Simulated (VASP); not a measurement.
# Mg3ZrN2 in VASP: a series of runs, part 2 of 2

VASP 6.6.1. The steps go on from the part before.

**3. Single point, PBE**

This run uses another cell than the first one, of 13.61 Å³/atom.

Contents of INCAR:

```
ALGO = Normal
EDIFF = 1E-6
ENCUT = 600
GGA = PE
GGA_COMPAT = F
ISIF = 2
ISMEAR = 0
LASPH = T
LCHARG = F
LREAL = F
LWAVE = F
NBANDS = 23
NELM = 120
PREC = Accurate
SIGMA = 0.2
```

Contents of KPOINTS:

```
k-points
0
Gamma
  4 4 5
```

Contents of POSCAR:

```
Mg3ZrN2
1.0
    5.5181707871     -0.0000000028      0.0000000000
   -2.7590853911      4.7788760855      0.0000000000
    0.0000000000      0.0000000000      3.0956849309
Mg Zr N
3 1 2
Direct
    0.5000000000      0.0000000000      0.5000000000
    0.5000000000      0.5000000000      0.5000000000
    0.0000000000      0.5000000000      0.5000000000
    0.0000000000      0.0000000000      0.0000000000
    0.3333333333      0.6666666667      0.0000000000
    0.6666666667      0.3333333333      0.0000000000
```

Potentials or basis: VASP PAW PBE potentials, release 64 (Mg, Zr_sv, N).

Launch:

```console
> cat potpaw_PBE.64/Mg/POTCAR potpaw_PBE.64/Zr_sv/POTCAR potpaw_PBE.64/N/POTCAR > POTCAR
> mpirun -np 1 vasp_std > vasp.out
```

OUTCAR:

```text
EDIFF = 1E-6
   ENCUT = 600
   GGA = PE
   ISIF = 2
   ISMEAR = 0
   LASPH = T
   LREAL = F
   NELM = 120
   PREC = Accurate

 ion  position               nearest neighbor table
   1  0.500  0.000  0.500-   5 2.22   6 2.22   5 2.22   6 2.22   2 2.76   2 2.76   3 2.76   3 2.76
                             4 3.16   4 3.16   4 3.16   4 3.16
   2  0.500  0.500  0.500-   5 2.22   6 2.22   5 2.22   6 2.22   3 2.76   3 2.76   1 2.76   1 2.76
                             4 3.16   4 3.16   4 3.16   4 3.16
   3  0.000  0.500  0.500-   5 2.22   6 2.22   5 2.22   6 2.22   2 2.76   2 2.76   1 2.76   1 2.76
                             4 3.16   4 3.16   4 3.16   4 3.16
   4  0.000  0.000  0.000-   1 3.16   1 3.16   1 3.16   1 3.16   3 3.16   3 3.16   3 3.16   3 3.16
                             2 3.16   2 3.16   2 3.16   2 3.16
   5  0.333  0.667  0.000-   3 2.22   3 2.22   1 2.22   1 2.22   2 2.22   2 2.22
   6  0.667  0.333  0.000-   3 2.22   3 2.22   1 2.22   1 2.22   2 2.22   2 2.22

  LATTYP: Found a hexagonal cell.
 ALAT       =     5.5181707871
 C/A-ratio  =     0.5609983907

  Lattice vectors:

 A1 = (   5.5181707871,  -0.0000000028,   0.0000000000)
 A2 = (  -2.7590853911,   4.7788760855,   0.0000000000)
 A3 = (   0.0000000000,   0.0000000000,   3.0956849309)
[... 175 lines left out ...]
 fundamental gap:      0.0598039744
 Fermi energy:         6.2094705209

 k-point     1 :       0.0000    0.0000    0.0000
  band No.  band energies     occupation
      1     -43.2586      2.00000
      2     -21.4398      2.00000
      3     -21.4398      2.00000
      4     -20.6266      2.00000
      5      -8.5164      2.00000
      6      -7.3827      2.00000
[... 301 lines left out ...]
     22      12.5854      0.00000
     23      12.9821      0.00000

------------------------ aborting loop because EDIFF is reached ----------------------------------------

  FORCE on cell =-STRESS in cart. coord.  units (eV):
  Direction    XX          YY          ZZ          XY          YZ          ZX
  --------------------------------------------------------------------------------------
  -------------------------------------------------------------------------------------
  Total       -0.1651777     -0.1651777     -0.1040494     -0.0000000      0.0000000      0.0000000
  in kB       -3.2417863     -3.2417863     -2.0420787     -0.0000000      0.0000000      0.0000000
  external PRESSURE =      -2.8418837 kB  Pullay stress =       0.0000000 kB

 VOLUME and BASIS-vectors are now :
 -----------------------------------------------------------------------------
  energy-cutoff  :      600.00
  volume of cell :       81.64
      direct lattice vectors                 reciprocal lattice vectors
     5.518170787 -0.000000003  0.000000000     0.181219473  0.104627111  0.000000000
    -2.759085391  4.778876086  0.000000000     0.000000000  0.209254223  0.000000000
     0.000000000  0.000000000  3.095684931     0.000000000  0.000000000  0.323030290

 POSITION                                       TOTAL-FORCE (eV/Angst)
 -----------------------------------------------------------------------------------
      2.75909     -0.00000      1.54784         0.000000     -0.000000      0.000000
      1.37954      2.38944      1.54784         0.000000     -0.000000      0.000000
     -1.37954      2.38944      1.54784         0.000000     -0.000000      0.000000
      0.00000      0.00000      0.00000         0.000000     -0.000000      0.000000
      0.00000      3.18592      0.00000        -0.000000      0.000000      0.000000
      2.75909      1.59296      0.00000         0.000000     -0.000000      0.000000
 -----------------------------------------------------------------------------------
    total drift:                               -0.000000      0.000000      0.000000

  FREE ENERGIE OF THE ION-ELECTRON SYSTEM (eV)
  ---------------------------------------------------
  free  energy   TOTEN  =       -30.8136617546 eV

  energy  without entropy=      -30.7228438346  energy(sigma->0) =      -30.76825279
```

It took 42 s on 1 thread of Intel Xeon (Emerald Rapids), shared host; peak memory 0.25 GiB.

Results:

```
Free energy            : -30.8137 eV
Pressure               : -0.3 GPa
Band gap on the k mesh : zero (bands 14 and 15 overlap by 0.48 eV)
```

Caveat: the k points lie up to 0.41 Å⁻¹ apart.

**4. Single point, PBE**

This run uses another cell than the first one, of 15.13 Å³/atom.

Contents of INCAR:

```
SYSTEM = Mg3ZrN2
ALGO = Normal
EDIFF = 1E-6
ENCUT = 600
GGA = PE
GGA_COMPAT = .False.
ISIF = 2
ISMEAR = 0
LASPH = .True.
LCHARG = .False.
LREAL = .False.
LWAVE = .False.
NBANDS = 23
NELM = 120
PREC = Accurate
SIGMA = 0.2
```

Contents of KPOINTS:

```
k-points
0
Gamma
  4 4 4
  0 0 0
```

Contents of POSCAR:

```
Mg3ZrN2
1.0
    6.1654938178     -0.0000000036      0.0000000000
   -3.0827469058      5.3394742748      0.0000000000
    0.0000000000      0.0000000000      2.7569093852
Mg Zr N
3 1 2
Direct
    0.5000000000      0.0000000000      0.5000000000
    0.0000000000      0.5000000000      0.5000000000
    0.5000000000      0.5000000000      0.5000000000
    0.0000000000      0.0000000000      0.5000000000
    0.3333333333      0.6666666667      0.9998710249
    0.6666666667      0.3333333333      0.0001289751
```

Launch:

```console
> cat potpaw_PBE.64/Mg/POTCAR potpaw_PBE.64/Zr_sv/POTCAR potpaw_PBE.64/N/POTCAR > POTCAR
> mpirun -np 1 vasp_std > vasp.out
```

Wall time 63 s (1 thread of Intel Xeon 8481C, shared host); peak memory 0.25 GiB.

Results (log left out):

* Free energy: -27.7284 eV
* Pressure: -0.3 GPa
* Band gap on the k mesh: zero (bands 14 and 15 overlap by 0.61 eV)

Stress tensor (GPa, compression positive):
```
-0.20  0.00  0.00
 0.00 -0.20  0.00
 0.00  0.00 -0.37
```

Levels at points of the mesh, in eV from the Fermi level:
```tsv
k point	band 10	band 11	band 12	band 13	band 14	band 15	band 16	band 17	band 18	band 19
(0.00, 0.00, 0.00)	-3.43	-3.43	-1.79	0.04	0.05	0.43	0.43	1.53	1.53	4.03
(0.50, 0.00, 0.00)	-3.05	-2.28	-1.02	-0.35	0.04	0.05	0.09	0.24	1.65	4.03
(0.00, 0.00, 0.50)	-2.86	-2.51	-2.51	-0.66	-0.66	0.47	0.47	0.69	1.93	3.34
(0.50, 0.00, 0.50)	-2.85	-2.36	-1.58	-1.07	-0.87	-0.23	0.84	1.10	2.50	3.31
```

Caveat: the k points lie up to 0.57 Å⁻¹ apart, too coarse for converged energies and pressures of a metal.

**5. Single point, PBE**

This run uses another cell than the first one, of 23.70 Å³/atom.

Contents of INCAR:

```
SYSTEM = Mg3ZrN2
PREC = Accurate ; ENCUT = 840
EDIFF = 1E-6 ; ISMEAR = 0
SIGMA = 0.2 ; LREAL = .False.
LASPH = .True. ; NELM = 120
ALGO = Normal ; ISIF = 2
LWAVE = .False. ; LCHARG = .False.
GGA = PE ; NBANDS = 35
GGA_COMPAT = .False.
```

Contents of KPOINTS:

```
regular mesh
0
Gamma
  4 4 4
  0 0 0
```

Contents of POSCAR:

```
Mg3ZrN2
1.0
    5.5805278079      0.0000000000      0.0000000000
   -2.7902639040      4.8328788482      0.0000000000
    0.0000000000      0.0000000000      5.2720763007
Mg Zr N
3 1 2
Direct
    0.5000000000      0.0000000000      0.5000000000
    0.0000000000      0.5000000000      0.5000000000
    0.5000000000      0.5000000000      0.5000000000
    0.0000000000      0.0000000000      0.0000000000
    0.0000000000      0.0000000000      0.3773457098
    0.0000000000      0.0000000000      0.6226542902
```

Potentials or basis: VASP PAW PBE potentials, release 64 (Mg_sv, Zr_sv, N).

Launch:

```console
> cat potpaw_PBE.64/Mg_sv/POTCAR potpaw_PBE.64/Zr_sv/POTCAR potpaw_PBE.64/N/POTCAR > POTCAR
> mpirun -np 1 vasp_std > vasp.out
```

It took 3.1 min on 1 thread of AMD EPYC 7R13 (Zen 3), shared host; peak memory 0.39 GiB.

The run converged. Its results:

* Free energy: -27.5552 eV
* Pressure: 0.1 GPa
* Largest force: 0.104 eV/Å
* Band gap on the k mesh: zero (bands 26 and 27 overlap by 0.35 eV)

Forces on the atoms (eV/Å):
```
Mg   0.000  0.000  0.000
Mg   0.000  0.000  0.000
Mg   0.000  0.000  0.000
Zr   0.000  0.000  0.000
N    0.000  0.000 -0.104
N    0.000  0.000  0.104
```

Stress tensor (GPa, compression positive):
```
0.17 0.00 0.00
0.00 0.17 0.00
0.00 0.00 0.08
```

Levels at points of the mesh, in eV from the Fermi level:
| k point | band 22 | band 23 | band 24 | band 25 | band 26 | band 27 | band 28 | band 29 | band 30 | band 31 |
| --- | --- | --- | --- | --- | --- | --- | --- | --- | --- | --- |
| (0.00, 0.00, 0.00) | -4.69 | -2.05 | -2.05 | -0.36 | -0.30 | -0.30 | 0.35 | 0.96 | 2.69 | 2.69 |
| (0.50, 0.00, 0.00) | -3.01 | -2.57 | -2.36 | -2.11 | -0.08 | 0.66 | 0.88 | 1.35 | 2.59 | 2.68 |
| (0.00, 0.00, 0.50) | -3.65 | -2.35 | -0.31 | -0.31 | -0.15 | 0.23 | 0.23 | 1.60 | 1.60 | 2.03 |
| (0.50, 0.00, 0.50) | -2.26 | -2.19 | -1.63 | -1.02 | -0.50 | 0.56 | 0.78 | 1.55 | 1.75 | 1.79 |

**6. The runs side by side**

```tsv
task	potentials or basis	cell	k mesh	cutoff (eV)	gap on the mesh (eV)	pressure (GPa)
relaxation of cell and atoms	VASP PAW PBE potentials, release 64 (Mg, Zr_sv, N)	relaxed from a = 5.506, b = 5.506, c = 3.228 Å, angles 90.0, 90.0, 120.0°, 6 atoms, atomic positions A	4 × 4 × 5	600	none	0.2
single point	VASP PAW PBE potentials, release 64 (Mg, Zr_sv, N)	a = 5.518, b = 5.518, c = 3.096 Å, angles 90.0, 90.0, 120.0°, 6 atoms, atomic positions A	4 × 4 × 5	600	none	-0.3
single point	VASP PAW PBE potentials, release 64 (Mg, Zr_sv, N)	a = 6.165, b = 6.165, c = 2.757 Å, angles 90.0, 90.0, 120.0°, 6 atoms, atomic positions B	4 × 4 × 4	600	none	-0.3
single point	VASP PAW PBE potentials, release 64 (Mg_sv, Zr_sv, N)	a = 5.581, b = 5.581, c = 5.272 Å, angles 90.0, 90.0, 120.0°, 6 atoms, atomic positions C	4 × 4 × 4	840	none	0.1
```

Alike in all rows: level PBE; no spin polarisation; smearing gaussian 0.2 eV.

Caveats: some runs use coarse meshes.

Total energies depend on the potentials used, so only differences within one code and one set of settings carry meaning.

The gap in the log of VASP goes by the Fermi energy; the results here count the filled bands.